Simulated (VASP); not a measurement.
# NbAl2B3 (P6/mmm) in VASP: further runs

The runs below take NbAl2B3 through single point, with PBE.

Everything below comes from runs of VASP 6.6.1. Logs are shortened: lines on timing, memory, paths and dates and some standing lists are left out, and cuts for length are marked.

### 1 The cell of the first run

It takes space group P6/mmm (No. 191, hexagonal). Conventional cell: a = 3.677 Å, b = 3.677 Å, c = 6.103 Å, α = 90.00°, β = 90.00°, γ = 120.00°. Within 2.8 Å of Al (site symmetry -6m2) lie 3 Al at 2.12 Å and 3 Nb at 2.12 Å. Nb (site symmetry 6/mmm) has 6 Al at 2.12 Å within 2.8 Å. Within 2.8 Å of B (site symmetry -6m2) lie 6 B at 2.12 Å. B (site symmetry 6/mmm) has 6 B at 2.12 Å within 2.8 Å.

The cell was generated, and may not be a known phase.

### 2 Single point, PBE

INCAR

```
PREC     = Accurate       # precision mode
ENCUT    = 520            # plane-wave cutoff, eV
EDIFF    = 1E-7           # SCF threshold, eV
ISMEAR   = 0              # smearing method
SIGMA    = 0.1            # smearing width, eV
LREAL    = F              # projectors in reciprocal space
LASPH    = T              # aspherical terms in the spheres
NELM     = 80             # most SCF steps
ALGO     = Normal         # electronic algorithm
ISIF     = 2              # what is computed and relaxed
LWAVE    = F              # write WAVECAR
LCHARG   = T              # write CHGCAR
GGA      = PE             # functional
LELF     = T              # ELF
LVHAR    = T            
NBANDS   = 23             # bands
```

KPOINTS

```
Automatic mesh
0
Gamma
  6 6 4
```

POSCAR

```
NbAl2B3
1.0
    3.6771083700      0.0000000000      0.0000000000
   -1.8385541900      3.1844692600      0.0000000000
    0.0000000000      0.0000000000      6.1034054700
Al Nb B
2 1 3
Direct
    0.3333333300      0.6666666700      0.5000000000
    0.6666666700      0.3333333300      0.5000000000
    0.0000000000      0.0000000000      0.5000000000
    0.3333333300      0.6666666700      0.0000000000
    0.6666666700      0.3333333300      0.0000000000
    0.0000000000      0.0000000000      0.0000000000
```

Potentials or basis: VASP PAW PBE potentials, release 64 (Al, Nb_sv, B).

Started as:

```
$ cat potpaw_PBE.64/Al/POTCAR potpaw_PBE.64/Nb_sv/POTCAR potpaw_PBE.64/B/POTCAR > POTCAR
$ mpirun -np 1 vasp_std > vasp.out
```

OUTCAR:

```text
PREC = Accurate
   ENCUT = 520
   EDIFF = 1E-7
   ISMEAR = 0
   LREAL = F
   LASPH = T
   NELM = 80
   ISIF = 2
   GGA = PE

 ion  position               nearest neighbor table
   1  0.333  0.667  0.500-   2 2.12   2 2.12   3 2.12   3 2.12   3 2.12   2 2.12
   2  0.667  0.333  0.500-   1 2.12   1 2.12   3 2.12   3 2.12   3 2.12   1 2.12
   3  0.000  0.000  0.500-   1 2.12   2 2.12   2 2.12   1 2.12   2 2.12   1 2.12
   4  0.333  0.667  0.000-   5 2.12   5 2.12   6 2.12   6 2.12   6 2.12   5 2.12
   5  0.667  0.333  0.000-   4 2.12   4 2.12   6 2.12   6 2.12   6 2.12   4 2.12
   6  0.000  0.000  0.000-   4 2.12   5 2.12   5 2.12   4 2.12   5 2.12   4 2.12

  LATTYP: Found a hexagonal cell.
 ALAT       =     3.6771083700
 C/A-ratio  =     1.6598383447

  Lattice vectors:

 A1 = (   3.6771083700,   0.0000000000,   0.0000000000)
 A2 = (  -1.8385541900,   3.1844692600,   0.0000000000)
 A3 = (   0.0000000000,   0.0000000000,   6.1034054700)

Analysis of symmetry for initial positions (statically):
=====================================================================
 Subroutine PRICEL returns:
 Original cell was already a primitive cell.

 Routine SETGRP: Setting up the symmetry group for a
 hexagonal supercell.

 Subroutine GETGRP returns: Found 24 space group operations
 (whereof 24 operations were pure point group operations)
 out of a pool of 24 trial point group operations.

The static configuration has the point symmetry D_6h.

Analysis of symmetry for dynamics (positions and initial velocities):
=====================================================================
 Subroutine PRICEL returns:
 Original cell was already a primitive cell.

 Routine SETGRP: Setting up the symmetry group for a
 hexagonal supercell.

 Subroutine GETGRP returns: Found 24 space group operations
 (whereof 24 operations were pure point group operations)
 out of a pool of 24 trial point group operations.

The dynamic configuration has the point symmetry D_6h.

 Subroutine INISYM returns: Found 24 space group operations
 (whereof 24 operations are pure point group operations),
 and found     1 'primitive' translations

----------------------------------------------------------------------------------------

                                     Primitive cell

  volume of cell :      71.4687

  direct lattice vectors                    reciprocal lattice vectors
     3.677108370  0.000000000  0.000000000     0.271952823  0.157012036  0.000000000
    -1.838554190  3.184469260  0.000000000     0.000000000  0.314024071  0.000000000
     0.000000000  0.000000000  6.103405470     0.000000000  0.000000000  0.163842957

  length of vectors
     3.677108370  3.677108372  6.103405470     0.314024071  0.314024071  0.163842957

  position of ions in fractional coordinates (direct lattice)
     0.333333330  0.666666670  0.500000000
     0.666666670  0.333333330  0.500000000
     0.000000000  0.000000000  0.500000000
     0.333333330  0.666666670  0.000000000
     0.666666670  0.333333330  0.000000000
     0.000000000  0.000000000  0.000000000

  ion indices of the primitive-cell ions
   primitive index   ion index
                 1           1
                 2           2
                 3           3
                 4           4
                 5           5
                 6           6

----------------------------------------------------------------------------------------

 KPOINTS: Automatic mesh

Automatic generation of k-mesh.
 Grid dimensions read from file:
 generate k-points for:    6    6    4

 Generating k-lattice:

  Cartesian coordinates                     Fractional coordinates (reciprocal lattice)
     0.045325470  0.026168673  0.000000000     0.166666667  0.000000000  0.000000000
     0.000000000  0.052337345  0.000000000     0.000000000  0.166666667  0.000000000
     0.000000000  0.000000000  0.040960739     0.000000000  0.000000000  0.250000000

  Length of vectors
     0.052337345  0.052337345  0.040960739

  Shift w.r.t. Gamma in fractional coordinates (k-lattice)
     0.000000000  0.000000000  0.000000000

 Subroutine IBZKPT returns following result:
 ===========================================

 Found     21 irreducible k-points:

 Following reciprocal coordinates:
            Coordinates               Weight
  0.000000  0.000000  0.000000      1.000000
  0.166667 -0.000000  0.000000      6.000000
  0.333333 -0.000000  0.000000      6.000000
  0.500000 -0.000000  0.000000      3.000000
  0.166667  0.166667  0.000000      6.000000
  0.333333  0.166667  0.000000     12.000000
[... 13 lines left out ...]
  0.333333  0.166667  0.500000     12.000000
  0.333333  0.333333  0.500000      2.000000
   k-points           NKPTS =     21   k-points in BZ     NKDIM =     21   number of bands    NBANDS=     23
   number of dos      NEDOS =    301   number of ions     NIONS =      6
   total plane-waves  NPLWV =  37632
   dimension x,y,z NGX =    28 NGY =   28 NGZ =   48
   dimension x,y,z NGXF=    56 NGYF=   56 NGZF=   96
   ions per type =               2   1   3
   NGX,Y,Z   is equivalent  to a cutoff of  12.66, 12.66, 13.07 a.u.
   NGXF,Y,Z  is equivalent  to a cutoff of  25.32, 25.32, 26.15 a.u.
 SYSTEM =  unknown system
   PREC   = accura    normal or accurate (medium, high low for compatibility)
   ISTART =      0    job   : 0-new  1-cont  2-samecut
   ICHARG =      2    charge: 1-file 2-atom 10-const
   ISPIN  =      1    spin polarized calculation?
   LNONCOLLINEAR =      F non collinear calculations
   LSORBIT =      F    spin-orbit coupling
   LASPH  =      T    aspherical Exc in radial PAW
   ENCUT  =  520.0 eV  38.22 Ry    6.18 a.u.   6.84  6.84 11.35*2*pi/ulx,y,z
   NELM   =     80;   NELMIN=  2; NELMDL= -5     # of ELM steps
   EDIFF  = 0.1E-06   stopping-criterion for ELM
   LREAL  =      F    real-space projection
   EDIFFG = 0.1E-05   stopping-criterion for IOM
   NSW    =      0    number of steps for IOM
   IBRION =     -1    ionic relax: 0-MD 1-quasi-New 2-CG
   NFREE  =      0    steps in history (QN), initial steepest desc. (CG)
   ISIF   =      2    stress and relaxation
   ISYM   =      2    0-nonsym 1-usesym 2-fastsym
   POTIM  = 0.5000    time-step for ionic-motion
   TEBEG  =    0.0;   TEEND  =   0.0 temperature during run
   PSTRESS=    0.0 pullay stress
   NELECT =      28.0000    total number of electrons
   NUPDOWN=      -1.0000    fix difference up-down
   EMIN   =  10.00;   EMAX   =-10.00  energy-range for DOS
   EFERMI =   0.00;   METHOD = LEGACY
   ISMEAR =     0;   SIGMA  =   0.10  broadening in eV -4-tet -1-fermi 0-gaus
   EFERMI_NEDOS =   21; number of points for ismear=-14 and -15
   IALGO  =     38    algorithm
   IMIX   =      4    mixing-type and parameters
     AMIX     =   0.40;   BMIX     =  1.00
     AMIX_MAG =   1.60;   BMIX_MAG =  1.00
  volume/ion in A,a.u.               =      11.91        80.38
  Fermi-wavevector in a.u.,A,eV,Ry     =   1.197905  2.263712 19.524029  1.434976
  Thomas-Fermi vector in A             =   2.333807
   LORBIT       =      0    0 simple, 1 ext, 2 COOP (PROOUT), +10 PAW based schemes
   GGA     = PE    functional components
   LHFCALC =     F    Hartree Fock is set to
   AEXX    =    0.0000 exact exchange contribution
   IVDW    =     0    specifies the selected vdW correction
   LEPSILON=     F    determine dielectric tensor
   LRPA    =     F    only Hartree local field effects (RPA)
 non-spin polarized calculation
 Gauss-broadening in eV      SIGMA  =   0.10
  energy-cutoff  :      520.00
  volume of cell :       71.47
 maximum number of plane-waves:      1943
 NGX is ok and might be reduce to    28

 number of electron      27.9999999 magnetization

 Free energy of the ion-electron system (eV)
  ---------------------------------------------------
  ext. energy  EPLUGINS =         0.00000000
  ---------------------------------------------------
  free energy    TOTEN  =       -18.77607547 eV

  energy without entropy =      -18.75440629  energy(sigma->0) =      -18.76524088

 E-fermi :   8.3534     XC(G=0): -11.1359

 val. band max:        8.3393998069   @ k =   0.3333   0.1667   0.5000
 cond. band min:       8.3773646483   @ k =   0.1667   0.1667   0.0000
 fundamental gap:      0.0379648414
 Fermi energy:         8.3533678432

 k-point     1 :       0.0000    0.0000    0.0000
  band No.  band energies     occupation
      1     -45.3466      2.00000
      2     -22.1977      2.00000
      3     -22.1977      2.00000
      4     -21.4058      2.00000
      5      -4.3252      2.00000
      6      -0.8494      2.00000
[... 15 lines left out ...]
     22      15.2395      0.00000
     23      15.5113      0.00000

 k-point     2 :       0.1667   -0.0000    0.0000
  band No.  band energies     occupation
      1     -45.3412      2.00000
      2     -22.2546      2.00000
      3     -22.2041      2.00000
      4     -21.4002      2.00000
      5      -3.9849      2.00000
      6      -0.2939      2.00000
[... 15 lines left out ...]
     22      13.8484      0.00000
     23      14.5525      0.00000

 k-point     3 :       0.3333   -0.0000    0.0000
  band No.  band energies     occupation
      1     -45.3303      2.00000
      2     -22.3654      2.00000
      3     -22.2169      2.00000
      4     -21.3890      2.00000
      5      -2.9874      2.00000
      6       0.8042      2.00000
[... 15 lines left out ...]
     22      12.9126      0.00000
     23      15.2011      0.00000
[... 417 lines left out ...]
 k-point    20 :       0.3333    0.1667    0.5000
  band No.  band energies     occupation
      1     -45.3250      2.00000
      2     -22.3866      2.00000
      3     -22.2566      2.00000
      4     -21.3835      2.00000
      5      -1.9474      2.00000
      6      -0.0700      2.00000
[... 15 lines left out ...]
     22      14.8523      0.00000
     23      15.6091      0.00000

 k-point    21 :       0.3333    0.3333    0.5000
  band No.  band energies     occupation
      1     -45.3223      2.00000
      2     -22.3368      2.00000
      3     -22.3368      2.00000
      4     -21.3807      2.00000
      5      -0.4634      2.00000
      6      -0.4634      2.00000
[... 15 lines left out ...]
     22      13.1875      0.00000
     23      15.7319      0.00000

------------------------ aborting loop because EDIFF is reached ----------------------------------------

  FORCE on cell =-STRESS in cart. coord.  units (eV):
  Direction    XX          YY          ZZ          XY          YZ          ZX
  --------------------------------------------------------------------------------------
  -------------------------------------------------------------------------------------
  Total       43.3547744     43.3547743     -5.4894496     -0.0000001     -0.0000000      0.0000000
  in kB      971.9228662    971.9228657   -123.0619167     -0.0000015     -0.0000000      0.0000000
  external PRESSURE =     606.9279384 kB  Pullay stress =       0.0000000 kB

 VOLUME and BASIS-vectors are now :
 -----------------------------------------------------------------------------
  energy-cutoff  :      520.00
  volume of cell :       71.47
      direct lattice vectors                 reciprocal lattice vectors
     3.677108370  0.000000000  0.000000000     0.271952823  0.157012036  0.000000000
    -1.838554190  3.184469260  0.000000000     0.000000000  0.314024071  0.000000000
     0.000000000  0.000000000  6.103405470     0.000000000  0.000000000  0.163842957

 POSITION                                       TOTAL-FORCE (eV/Angst)
 -----------------------------------------------------------------------------------
     -0.00000      2.12298      3.05170         0.000000      0.000000      0.000000
      1.83855      1.06149      3.05170        -0.000000      0.000000     -0.000000
      0.00000      0.00000      3.05170         0.000000     -0.000000      0.000000
     -0.00000      2.12298      0.00000        -0.000000      0.000000      0.000000
      1.83855      1.06149      0.00000         0.000000     -0.000000      0.000000
      0.00000      0.00000      0.00000        -0.000000     -0.000000      0.000000
 -----------------------------------------------------------------------------------
    total drift:                               -0.000000     -0.000000      0.000000

  FREE ENERGIE OF THE ION-ELECTRON SYSTEM (eV)
  ---------------------------------------------------
  free  energy   TOTEN  =       -18.7760754738 eV

  energy  without entropy=      -18.7544062888  energy(sigma->0) =      -18.76524088
```

Wall time 81 s (1 thread of Intel Xeon 8259CL, shared host); peak memory 0.2 GiB.

Results:

```
Free energy            : -18.7761 eV
Pressure               : 60.7 GPa
Band gap on the k mesh : zero (bands 14 and 15 overlap by 1.72 eV)
```

Stress tensor (GPa, compression positive):
```
 97.19   0.00   0.00
  0.00  97.19   0.00
  0.00   0.00 -12.31
```

Levels at points of the mesh, in eV from the Fermi level:
```
           k point  band 10  band 11  band 12  band 13  band 14  band 15  band 16  band 17  band 18  band 19
(0.00, 0.00, 0.00)    -1.94    -1.94    -1.84    -1.84    -0.14     0.40     0.40     1.21     1.25     1.91
(0.50, 0.00, 0.00)    -4.59    -2.25    -1.88    -0.95    -0.72    -0.71     0.57     0.76     1.46     2.21
(0.00, 0.00, 0.50)    -2.03    -2.03    -1.97    -1.97    -1.90     0.68     0.68     1.35     1.70     2.25
(0.50, 0.00, 0.50)    -3.13    -2.27    -1.92    -0.95    -0.72    -0.43    -0.26     0.39     1.81     2.38
```

Caveat: the stress differs along the axes, from -12 to 97 GPa.

### 3 Single point, PBE

This run uses another cell than the first one, of 14.71 Å³/atom.

INCAR

```
SYSTEM = NbAl2B3
  PREC = Accurate
  ENCUT = 520
  EDIFF = 1E-7
  ISMEAR = 0
  SIGMA = 0.1
  LREAL = .False.
  LASPH = .True.
  NELM = 100
  ALGO = Normal
  ISIF = 2
  LWAVE = .False.
  LCHARG = .False.
  GGA = PE
  NBANDS = 23
```

KPOINTS

```
regular mesh
0
Gamma
  6 6 4
  0 0 0
```

POSCAR

```
NbAl2B3
1.0
    4.8192595442      0.0000000038      0.0000000000
   -2.4096297754      4.1736011908      0.0000000000
    0.0000000000      0.0000000000      4.3891368075
Al Nb B
2 1 3
Direct
    0.3333333333      0.6666666667      0.5000000000
    0.6666666667      0.3333333333      0.5000000000
    0.0000000000      0.0000000000      0.5000000000
    0.3333333333      0.6666666667      0.0000000000
    0.6666666667      0.3333333333      0.0000000000
    0.0000000000      0.0000000000      0.0000000000
```

Potentials or basis: VASP PAW PBE potentials, release 64 (Al, Nb_sv, B).

Started as:

```
$ cat potpaw_PBE.64/Al/POTCAR potpaw_PBE.64/Nb_sv/POTCAR potpaw_PBE.64/B/POTCAR > POTCAR
$ mpirun -np 1 vasp_std > vasp.out
```

It took 85 s on 1 thread of Intel Xeon 8259CL, shared host; peak memory 0.22 GiB.

It converged, with:

```yaml
Free_energy: -29.0570 eV
Pressure: -0.1 GPa
Band_gap_on_the_k_mesh: zero (bands 14 and 15 overlap by 1.12 eV)
```

Stress tensor (GPa, compression positive):
```
-0.04  0.00  0.00
 0.00 -0.04  0.00
 0.00  0.00 -0.22
```

Levels at points of the mesh, in eV from the Fermi level:
| k point | band 11 | band 12 | band 13 | band 14 | band 15 | band 16 | band 17 | band 18 |
| --- | --- | --- | --- | --- | --- | --- | --- | --- |
| (0.00, 0.00, 0.00) | -2.43 | -1.35 | -1.35 | -0.34 | 0.39 | 0.39 | 1.02 | 1.02 |
| (0.50, 0.00, 0.00) | -1.77 | -1.35 | -0.76 | -0.53 | 0.13 | 1.35 | 1.67 | 1.70 |
| (0.00, 0.00, 0.50) | -2.49 | -2.37 | -2.37 | -2.17 | -1.07 | -1.07 | 1.94 | 2.48 |
| (0.50, 0.00, 0.50) | -2.87 | -1.37 | -1.04 | -0.28 | 0.00 | 1.34 | 1.53 | 2.04 |

The gap in the log of VASP goes by the Fermi energy; the results here count the filled bands.